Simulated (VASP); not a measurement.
Set up this calculation in VASP 6.6.1, as the native input.

- Task: single point
- Functional: r2SCAN
- Potentials or basis: VASP PAW PBE potentials, release 64 (Ga_d, P, In_d)
- Cutoff: 550 eV
- k mesh: 4 × 4 × 2
- Occupations: gaussian, width 0.01 eV
- Spin: no spin polarisation
- Dipole correction: no
- Further INCAR settings: ALGO = Normal; EDIFF = 1e-06; NBANDS = 26

Crystal: InGaP2.

```xyz
4
Lattice="4.0043 0.0000 0.0000 0.0000 4.0043 0.0000 0.0000 0.0000 5.7126" Properties=species:S:1:pos:R:3 pbc="T T T"
Ga    0.0000    0.0000    0.0000
P     0.0000    2.0022    1.3062
P     2.0022    0.0000    4.4064
In    2.0022    2.0022    2.8563
```

These files were run (other wordings do the same):

POSCAR

```
InGaP2
1.0
    4.0043302172      0.0000000000      0.0000000000
    0.0000000000      4.0043302172      0.0000000000
    0.0000000000      0.0000000000      5.7125965217
Ga P In
1 2 1
Direct
    0.0000000000      0.0000000000      0.0000000000
    0.0000000000      0.5000000000      0.2286480192
    0.5000000000      0.0000000000      0.7713519808
    0.5000000000      0.5000000000      0.5000000000
```

INCAR.step1

```
SYSTEM = InGaP2
PREC = Accurate
ENCUT = 550
ISMEAR = 0
SIGMA = 0.01
LREAL = .False.
LASPH = .True.
NELM = 120
NBANDS = 26
GGA = PE
ALGO = Normal
EDIFF = 1E-5
LWAVE = .True.
LCHARG = .False.
GGA_COMPAT = .False.
```

INCAR.step2

```
SYSTEM = InGaP2
PREC = Accurate
ENCUT = 550
EDIFF = 1E-6
ISMEAR = 0
SIGMA = 0.01
LREAL = .False.
LASPH = .True.
NELM = 120
ALGO = Normal
ISIF = 2
LWAVE = .False.
LCHARG = .True.
METAGGA = R2SCAN
LMIXTAU = .True.
LELF = .True.
LVHAR = .True.
NBANDS = 26
ISTART = 1
GGA_COMPAT = .False.
```

KPOINTS

```
Automatic mesh
0
Gamma
  4 4 2
  0 0 0
```

Potentials or basis: VASP PAW PBE potentials, release 64 (Ga_d, P, In_d).

Launch:

```bash
$ cat potpaw_PBE.64/Ga_d/POTCAR potpaw_PBE.64/P/POTCAR potpaw_PBE.64/In_d/POTCAR > POTCAR
$ cp INCAR.step1 INCAR
$ mpirun -np 1 vasp_std > vasp.out
$ cp INCAR.step2 INCAR
$ mpirun -np 1 vasp_std > vasp.out
```

Results of the run:

- Pressure: -0.1 GPa
- Largest force: 0.018 eV/Å
- Band gap on the k mesh: 1.35 eV

Caveat: the k points lie up to 0.55 Å⁻¹ apart; the PAW data sets were made with another functional, which shifts forces and pressure a little; spin-orbit coupling is left out, which moves the levels of the heavy elements.

Wall time 96 s on 1 thread of Intel Xeon 8481C, with other jobs on the host, peak memory 0.24 GiB.
